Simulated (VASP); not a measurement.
# Gd (P6_3/mmc) in VASP: single point with PBE

Aim: the single point of Gd with PBE.

Program: VASP 6.6.1. These are calculated values, not measurements. Logs are shortened: lines on timing, memory, paths and dates and some standing lists are left out, and cuts for length are marked.

### Step 1. The cell of the first run

The structure is hexagonal, space group P6_3/mmc (No. 194). Conventional cell: a = 3.644 Å, b = 3.644 Å, c = 5.840 Å, α = 90.00°, β = 90.00°, γ = 120.00°. Gd (site symmetry -6m2) has 12 Gd at 3.60 to 3.64 Å within 4.7 Å.

### Step 2. Single point, PBE, collinear spin, antiferromagnetic start

INCAR reads:

```
ALGO = Normal ; EDIFF = 1E-6
ENCUT = 600 ; GGA = PE
GGA_COMPAT = False ; ISIF = 2
ISMEAR = 0 ; ISPIN = 2
LASPH = True ; LCHARG = False
LMAXMIX = 6 ; LORBIT = 11
LREAL = False ; LWAVE = False
MAGMOM = 7.98 -7.98 ; NBANDS = 29
NELM = 200 ; PREC = Accurate
SIGMA = 0.05
```

KPOINTS reads:

```
k-points
0
Gamma
  14 14 8
```

POSCAR reads:

```
Gd
1.0
    3.6436060197      0.0000000000      0.0000000000
   -1.8218030099      3.1554553745      0.0000000000
    0.0000000000      0.0000000000      5.8404648901
Gd
2
Direct
    0.3333333333      0.6666666667      0.7500000000
    0.6666666667      0.3333333333      0.2500000000
```

Potentials or basis: VASP PAW PBE potentials, release 64 (Gd).

On the command line:

```sh
$ cat potpaw_PBE.64/Gd/POTCAR > POTCAR
$ mpirun -np 1 vasp_std > vasp.out
```

OUTCAR:

```text
EDIFF = 1E-6
   ENCUT = 600
   GGA = PE
   ISIF = 2
   ISMEAR = 0
   ISPIN = 2
   LASPH = True
   LORBIT = 11
   LREAL = False
   NELM = 200
   PREC = Accurate

 ion  position               nearest neighbor table
   1  0.333  0.667  0.750-
   2  0.667  0.333  0.250-

  LATTYP: Found a hexagonal cell.
 ALAT       =     3.6436060197
 C/A-ratio  =     1.6029353499

  Lattice vectors:

 A1 = (   3.6436060197,   0.0000000000,   0.0000000000)
 A2 = (  -1.8218030099,   3.1554553745,   0.0000000000)
 A3 = (   0.0000000000,   0.0000000000,   5.8404648901)

Analysis of symmetry for initial positions (statically):
=====================================================================
 Subroutine PRICEL returns:
 Original cell was already a primitive cell.

 Routine SETGRP: Setting up the symmetry group for a
 hexagonal supercell.

 Subroutine GETGRP returns: Found 24 space group operations
 (whereof 12 operations were pure point group operations)
 out of a pool of 24 trial point group operations.

The static configuration has the point symmetry D_3d.
 The point group associated with its full space group is D_6h.

Analysis of symmetry for dynamics (positions and initial velocities):
=====================================================================
 Subroutine PRICEL returns:
 Original cell was already a primitive cell.

 Routine SETGRP: Setting up the symmetry group for a
 hexagonal supercell.

 Subroutine GETGRP returns: Found 24 space group operations
 (whereof 12 operations were pure point group operations)
 out of a pool of 24 trial point group operations.

The dynamic configuration has the point symmetry D_3d.
 The point group associated with its full space group is D_6h.

Analysis of structural, dynamic, and magnetic symmetry:
=====================================================================
 Subroutine PRICEL returns:
 Original cell was already a primitive cell.

 Routine SETGRP: Setting up the symmetry group for a
 hexagonal supercell.

 Subroutine GETGRP returns: Found 24 space group operations
 (whereof 12 operations were pure point group operations)
 out of a pool of 24 trial point group operations.

The overall configuration has the point symmetry D_3d.
 The point group associated with its full space group is D_6h.

 Subroutine INISYM returns: Found 24 space group operations
[... 119 lines left out ...]
  Fermi-wavevector in a.u.,A,eV,Ry     =   1.329930  2.513203 24.064804  1.768713
  Thomas-Fermi vector in A             =   2.459055
   LORBIT       =     11    0 simple, 1 ext, 2 COOP (PROOUT), +10 PAW based schemes
   GGA     = PE    functional components
   LHFCALC =     F    Hartree Fock is set to
   AEXX    =    0.0000 exact exchange contribution
   IVDW    =     0    specifies the selected vdW correction
   LEPSILON=     F    determine dielectric tensor
   LRPA    =     F    only Hartree local field effects (RPA)
 spin polarized calculation
 Gauss-broadening in eV      SIGMA  =   0.05
  energy-cutoff  :      600.00
  volume of cell :       67.15
 maximum number of plane-waves:      2297
 NGX is ok and might be reduce to    30

 number of electron      35.9999995 magnetization      -0.0000000

 number of electron      35.9999995 magnetization       0.0000000

 Free energy of the ion-electron system (eV)
  ---------------------------------------------------
  ext. energy  EPLUGINS =         0.00000000
  ---------------------------------------------------
  free energy    TOTEN  =       -23.42848080 eV

  energy without entropy =      -23.42440574  energy(sigma->0) =      -23.42644327

 E-fermi :   2.8578     XC(G=0):  -9.9067

 val. band max:        2.8561577298   @ k =   0.2857   0.2143   0.1250
 cond. band min:       2.8590831078   @ k =   0.1429   0.0714   0.5000
 fundamental gap:      0.0029253780
 Fermi energy:         2.8578334596

 spin component 1

 k-point     1 :       0.0000    0.0000    0.0000
  band No.  band energies     occupation
      1     -42.3180      1.00000
      2     -39.0989      1.00000
      3     -19.7562      1.00000
      4     -19.4679      1.00000
      5     -19.4679      1.00000
      6     -17.3807      1.00000
[... 757 lines left out ...]
     28       4.5461      0.00000
     29       5.5262      0.00000

 [... further k-points ...]

 spin component 2

 k-point     1 :       0.0000    0.0000    0.0000
  band No.  band energies     occupation
      1     -42.3180      1.00000
      2     -39.0989      1.00000
      3     -19.7562      1.00000
      4     -19.4679      1.00000
      5     -19.4679      1.00000
      6     -17.3807      1.00000
[... 757 lines left out ...]
     28       4.5461      0.00000
     29       5.5262      0.00000

 [... further k-points ...]

------------------------ aborting loop because EDIFF is reached ----------------------------------------

  FORCE on cell =-STRESS in cart. coord.  units (eV):
  Direction    XX          YY          ZZ          XY          YZ          ZX
  --------------------------------------------------------------------------------------
  -------------------------------------------------------------------------------------
  Total       -0.3188253     -0.3188253     -0.3323843      0.0000000      0.0000000      0.0000000
  in kB       -7.6071581     -7.6071581     -7.9306757      0.0000000      0.0000000      0.0000000
  external PRESSURE =      -7.7149973 kB  Pullay stress =       0.0000000 kB

 VOLUME and BASIS-vectors are now :
 -----------------------------------------------------------------------------
  energy-cutoff  :      600.00
  volume of cell :       67.15
      direct lattice vectors                 reciprocal lattice vectors
     3.643606020  0.000000000  0.000000000     0.274453383  0.158455735  0.000000000
    -1.821803010  3.155455374  0.000000000     0.000000000  0.316911470  0.000000000
     0.000000000  0.000000000  5.840464890     0.000000000  0.000000000  0.171219247

 POSITION                                       TOTAL-FORCE (eV/Angst)
 -----------------------------------------------------------------------------------
     -0.00000      2.10364      4.38035        -0.000000      0.000000      0.000000
      1.82180      1.05182      1.46012         0.000000     -0.000000      0.000000
 -----------------------------------------------------------------------------------
    total drift:                                0.000000     -0.000000      0.000000

  FREE ENERGIE OF THE ION-ELECTRON SYSTEM (eV)
  ---------------------------------------------------
  free  energy   TOTEN  =       -23.4284807968 eV

  energy  without entropy=      -23.4244057377  energy(sigma->0) =      -23.42644327

 total charge

# of ion       s       p       d       f       tot
--------------------------------------------------
    1        2.073   5.562   0.568   6.996  15.199
    2        2.073   5.562   0.568   6.996  15.199
--------------------------------------------------
tot          4.147  11.124   1.137  13.992  30.399

 magnetization (x)

# of ion       s       p       d       f       tot
--------------------------------------------------
    1        0.009  -0.070   0.201   6.802   6.942
    2       -0.009   0.070  -0.201  -6.802  -6.942
--------------------------------------------------
tot          0.000   0.000  -0.000   0.000   0.000
```

stdout:

```text
POSCAR found type information on POSCAR Gd
 POSCAR found :  1 types and       2 ions
 scaLAPACK will be used
 LDA part: xc-table for (Slater+PW92), standard interpolation
 POSCAR, INCAR and KPOINTS ok, starting setup
 FFT: planning ... GRIDC
 FFT: planning ... GRID_SOFT
 FFT: planning ... GRID
 WAVECAR not read
 entering main loop
```

Wall time 23 min (1 thread of Intel Xeon 6975P-C (Granite Rapids), shared host); peak memory 0.57 GiB.

Results:

| Property | Result |
| --- | --- |
| Free energy | -23.4285 eV |
| Pressure | -0.8 GPa |
| Band gap on the k mesh | zero (filled and empty bands overlap) |
| Net moment | 0.00 μB per cell |
| Site moments | Gd +6.94, -6.94 μB |
| Valence electrons inside the program's atomic spheres | Gd 15.20 |

Levels at points of the mesh, in eV from the Fermi level:
Spin up:
```csv
k point,band 14,band 15,band 16,band 17,band 18,band 19,band 20,band 21,band 22,band 23
"(0.00, 0.00, 0.00)",-4.69,-4.68,-4.62,-1.91,0.47,0.51,0.60,0.60,0.68,0.68
"(0.50, 0.00, 0.00)",-4.68,-4.66,-1.79,-1.07,-0.90,0.28,0.55,0.61,0.64,0.69
"(0.00, 0.00, 0.50)",-4.69,-4.68,-3.44,-2.74,0.22,0.48,0.62,0.62,0.73,0.73
"(0.50, 0.00, 0.50)",-4.68,-4.66,-1.88,-1.59,-0.24,0.42,0.49,0.60,0.64,0.67
```
Spin down:
```csv
k point,band 15,band 16,band 17,band 18,band 19,band 20,band 21,band 22
"(0.00, 0.00, 0.00)",-4.68,-4.62,-1.91,0.47,0.51,0.60,0.60,0.68
"(0.50, 0.00, 0.00)",-4.66,-1.79,-1.07,-0.90,0.28,0.55,0.61,0.64
"(0.00, 0.00, 0.50)",-4.68,-3.44,-2.74,0.22,0.48,0.62,0.62,0.73
"(0.50, 0.00, 0.50)",-4.66,-1.88,-1.59,-0.24,0.42,0.49,0.60,0.64
```

Caveat: the antiferromagnetic order is the one typed at the start, and another may lie lower; spin-orbit coupling is left out, which moves the levels of the heavy elements; semilocal functionals describe open f shells poorly, which spoils levels, moments and volumes. The state reached can hang on the start; a lower one may exist.
